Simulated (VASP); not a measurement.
A run of VASP 6.6.1:

The input POSCAR:

```
BaTiO3
1.0
    4.0022622500      4.0022622500      0.0000000000
    0.0000000000      4.0022622500      4.0204734600
    4.0022622500      0.0000000000      4.0204734600
Ba Ti O
2 2 6
Direct
    0.0000000000      0.0000000000      0.0000000000
    0.5000000000      0.5000000000      0.5000000000
    0.2500000000      0.2500000000      0.2500000000
    0.7500000000      0.7500000000      0.7500000000
    0.0000000000      0.5000000000      0.5000000000
    0.5000000000      0.0000000000      0.0000000000
    0.0000000000      0.0000000000      0.5000000000
    0.5000000000      0.5000000000      0.0000000000
    0.0000000000      0.5000000000      0.0000000000
    0.5000000000      0.0000000000      0.5000000000
```

File INCAR.step1:

```
SYSTEM = BaTiO3
PREC = Accurate ; ENCUT = 520
EDIFF = 1E-6 ; ISMEAR = 0
SIGMA = 0.0599 ; LREAL = .False.
LASPH = .True. ; NELM = 60
ALGO = Normal ; ISIF = 2
LWAVE = .False. ; LCHARG = .True.
LMAXMIX = 4 ; GGA = PE
NBANDS = 51
```

The input KPOINTS.step1:

```
Automatic mesh
0
Gamma
  6 6 6
  0 0 0
```

The input INCAR.step2:

```
SYSTEM = BaTiO3
PREC = Accurate ; ENCUT = 520
EDIFF = 1E-6 ; ISMEAR = -5
SIGMA = 0.0599 ; LREAL = .False.
LASPH = .True. ; NELM = 60
ALGO = Normal ; ISIF = 2
LWAVE = .False. ; LCHARG = .False.
LMAXMIX = 4 ; GGA = PE
LORBIT = 11 ; NBANDS = 51
NEDOS = 2001 ; ICHARG = 11
```

The input KPOINTS.step2:

```
Automatic mesh
0
Gamma
  9 9 9
  0 0 0
```

Potentials or basis: VASP PAW PBE potentials, release 64 (Ba_sv, Ti_sv, O).

The run is started by

```bash
$ cat potpaw_PBE.64/Ba_sv/POTCAR potpaw_PBE.64/Ti_sv/POTCAR potpaw_PBE.64/O/POTCAR > POTCAR
$ cp INCAR.step1 INCAR
$ cp KPOINTS.step1 KPOINTS
$ mpirun -np 1 vasp_std > vasp.out
$ cp INCAR.step2 INCAR
$ cp KPOINTS.step2 KPOINTS
$ mpirun -np 1 vasp_std > vasp.out
```

Hardware: 1 thread of Intel(R) Xeon(R) 6975P-C (Granite Rapids), with other jobs on the host.

**Question.** How long does it take, and how much memory?

**Answer.** Run time: 4.6 min on 1 thread of Intel(R) Xeon(R) 6975P-C (Granite Rapids), on a shared host, peak memory 0.52 GiB. Counts: k points 75.
